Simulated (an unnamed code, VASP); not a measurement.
# Two plane-wave programs on GaAsSe2

```
CELL_PARAMETERS angstrom
4.10529 0.00000 0.00000
-2.05265 3.55529 0.00000
0.00000 0.00000 9.63828
ATOMIC_POSITIONS crystal
Ga 0.00000 0.00000 0.00000
As 0.00000 0.00000 0.50000
Se 0.00000 0.00000 0.25609
Se 0.00000 0.00000 0.74391
```

Alike in both runs: functional PBE; k mesh 6 × 6 × 2; occupations gaussian, width 0.1 eV; no spin polarisation.

The unnamed code relaxed the structure, and its values are those at the end. VASP's run is a single point on that final structure, the one shown.

|  | VASP | unnamed code |
| --- | --- | --- |
| version | VASP 6.6.1 | unnamed code |
| potentials or method | VASP PAW PBE potentials, release 64 (Ga_d, As, Se) | scalar-relativistic, plane waves, PAW |
| plane-wave cutoff (eV) | 520 | 420 |
| valence electrons in the cell | 30 | 60 |

|  | VASP | unnamed code | unnamed code less VASP |
| --- | --- | --- | --- |
| gap on the k mesh at the Fermi level (eV) | none | none | - |
| pressure (GPa) | 0.1 | 0.1 | -0.09 |
| rms of the force components (eV/Å) | 0.007 | 0.012 | +0.0045 |

A gap of «none» marks a metal or a gap that the smearing closes. VASP's potentials hold 30 valence electrons a cell and the unnamed code's 60, so a difference there can come from the potentials and not from the codes.

Run times:

|  | unnamed code | VASP |
| --- | --- | --- |
| wall time | 31 s | not given |
| run on | 1 thread | 1 core |
| processor | Intel Xeon Platinum 8488C (Sapphire Rapids) | Intel Xeon 6975P-C (Granite Rapids) |
| launch command | `dft run input.yaml --threads 1 --pin off --max-ram 2560MiB --backend cpu --events-out ev --progress --plain --runs-dir out` | `mpirun -np 1 vasp_std > vasp.out` |

Each time is that of a single run on a shared host, so it is rough. The unnamed code's time covers its whole relaxation, of 11 steps. The unnamed code was a development build. These times show the scale of the cost.
